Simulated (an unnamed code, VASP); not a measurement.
ScSn3Se: VASP beside the unnamed code

INCAR

```
SYSTEM = ScSn3Se
ALGO = Normal ; EDIFF = 1E-7
ENCUT = 520 ; GGA = PE
ISIF = 2 ; ISMEAR = 0
LASPH = .True. ; LCHARG = .False.
LREAL = .False. ; LWAVE = .False.
NBANDS = 38 ; NELM = 80
PREC = Accurate ; SIGMA = 0.1
```

Contents of KPOINTS:

```
k-points
0
Gamma
  4 4 4
  0 0 0
```

The input POSCAR:

```
ScSn3Se
1.0
    4.6537365100      0.0000000000      0.0000000000
    0.0000000000      4.6537365100      0.0000000000
    0.0000000000      0.0000000000      5.8866418700
Sc Sn Se
1 3 1
Direct
    0.0000000000      0.0000000000      0.9824594300
    0.0000000000      0.5000000000      0.4995295400
    0.5000000000      0.5000000000      0.0993413100
    0.5000000000      0.0000000000      0.4995295400
    0.5000000000      0.5000000000      0.6870401500
```

Input for the unnamed code:

```yaml
crystal:
  lattice:
    - [4.65373651, 0.0, 0.0]
    - [0.0, 4.65373651, 0.0]
    - [0.0, 0.0, 5.88664187]
  atoms:
    - { symbol: Sc, position: [0.0, 0.0, 0.98245943] }
    - { symbol: Sn, position: [0.0, 0.5, 0.49952954] }
    - { symbol: Sn, position: [0.5, 0.5, 0.09934131] }
    - { symbol: Sn, position: [0.5, 0.0, 0.49952954] }
    - { symbol: Se, position: [0.5, 0.5, 0.68704015] }
basis:
  ecutwfc: 420
kpoints:
  mp_grid: { grid: [4, 4, 4] }
hamiltonian:
  xc: pbe
scf:
  occupations: { method: gaussian, width: 0.1 }
  lower_state_search: "off"
output:
  forces: true
  stress: true
  eigenvalues: true
```

Change from the starting cell: species swapped into the NdBPt3 type (P4mm, No. 99).

Alike in both runs: task single point; functional PBE; k mesh 4 × 4 × 4; occupations gaussian, width 0.1 eV; no spin polarisation.

```csv
,VASP,unnamed code
version,VASP 6.6.1,unnamed code
potentials or method,"VASP PAW PBE potentials, release 64 (Sc_sv, Sn_d, Se)","scalar-relativistic, plane waves, PAW"
plane-wave cutoff (eV),520,420
valence electrons in the cell,59,69
```

VASP gave:

- gap on the k mesh at the Fermi level (eV): none
- pressure (GPa): 11.4
- traceless stress, the component that is largest in VASP (GPa): 1.79
- rms of the force components (eV/Å): 0.831

**Question.** Which values does the unnamed code return?

**Answer.** gap on the k mesh at the Fermi level (eV): none; pressure (GPa): 11.4; traceless stress, the component that is largest in VASP (GPa): 1.79; rms of the force components (eV/Å): 0.828.

Atom by atom the forces differ by 0.003 eV/Å (rms over components). A gap of «none» marks a metal or a gap that the smearing closes. VASP's potentials hold 59 valence electrons a cell and the unnamed code's 69, so a difference there can come from the potentials and not from the codes.

Run times:

- unnamed code: 9.2 s of wall time on 1 thread of an AMD EPYC 7R43 (Zen 3), started by `dft run input.yaml --threads 1 --pin off --max-ram 2560MiB --backend cpu --events-out ev --progress --plain --runs-dir out`.

Each time is that of a single run on a host shared with other jobs, which can slow it. A time includes anything else that the run computed. The unnamed code was a development build. These times show the scale of the cost.
